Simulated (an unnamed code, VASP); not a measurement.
**One calculation of As, two programs**

The input INCAR:

```
PREC = Accurate ; ENCUT = 600
EDIFF = 1E-7 ; ISMEAR = 0
SIGMA = 0.02 ; LREAL = False
LASPH = True ; NELM = 100
ALGO = Normal ; ISIF = 3
LWAVE = False ; LCHARG = False
GGA = PE ; IBRION = 2
NSW = 100 ; EDIFFG = -0.01
```

File KPOINTS:

```
regular mesh
0
Gamma
  8 8 8
```

File POSCAR:

```
As
1.0
   -2.8897076105      2.8897076105      2.8897076105
    2.8897076105     -2.8897076105      2.8897076105
    2.8897076105      2.8897076105     -2.8897076105
As
4
Direct
    0.0698485237      0.0698485237      0.0698485237
    0.5000000000      0.0000000000      0.4301514763
    0.0000000000      0.4301514763      0.5000000000
    0.4301514763      0.5000000000      0.0000000000
```

Input for the unnamed code:

```yaml
crystal:
  lattice:
    - [-2.8897076105, 2.8897076105, 2.8897076105]
    - [2.8897076105, -2.8897076105, 2.8897076105]
    - [2.8897076105, 2.8897076105, -2.8897076105]
  atoms:
    - { symbol: As, position: [0.0698485237, 0.0698485237, 0.0698485237] }
    - { symbol: As, position: [0.5, 0.0, 0.4301514763] }
    - { symbol: As, position: [0.0, 0.4301514763, 0.5] }
    - { symbol: As, position: [0.4301514763, 0.5, 0.0] }
basis:
  ecutwfc: 420
kpoints:
  mp_grid: { grid: [8, 8, 8] }
hamiltonian:
  xc: pbe
scf:
  occupations: { method: gaussian, width: 0.02 }
output:
  forces: true
  stress: true
  eigenvalues: true
relax:
  adjacent_minimum: "off"
  f_tol: 0.01
  max_steps: 80
  cell: { stress_tol: 0.05 }
```

Alike in both runs: task relaxation of cell and atoms; functional PBE; k mesh 8 × 8 × 8; occupations gaussian, width 0.02 eV; no spin polarisation.

|  | VASP | unnamed code |
| --- | --- | --- |
| version | VASP 6.6.1 | unnamed code |
| potentials or method | VASP PAW PBE potentials, release 64 (As) | scalar-relativistic, plane waves, PAW |
| plane-wave cutoff (eV) | 600 | 420 |
| valence electrons in the cell | 20 | 60 |

|  | VASP | unnamed code | unnamed code less VASP |
| --- | --- | --- | --- |
| gap on the k mesh at the Fermi level, each at its own relaxed structure (eV) | 0.78 | 0.82 | +0.041 |
| relaxed volume (Å³/atom) | 24.50 | 24.51 | +0.016 |
| relaxed length of the cell vector where the two differ most in proportion (Å) | 5.030 | 5.031 | +0.0011 |

VASP's potentials hold 20 valence electrons a cell and the unnamed code's 60, so a difference there can come from the potentials and not from the codes.

Run times:

- unnamed code: 81 s of wall time on 1 thread of an Intel Xeon at 2.5 GHz (Skylake/Cascade Lake), started by `dft run input.yaml --threads 1 --pin off --max-ram 2560MiB --backend cpu --events-out ev --progress --plain --runs-dir out`.

Each run was timed once on a shared host, so it is rough. The unnamed code's time covers its whole relaxation, of 4 steps. The unnamed code was a development build.
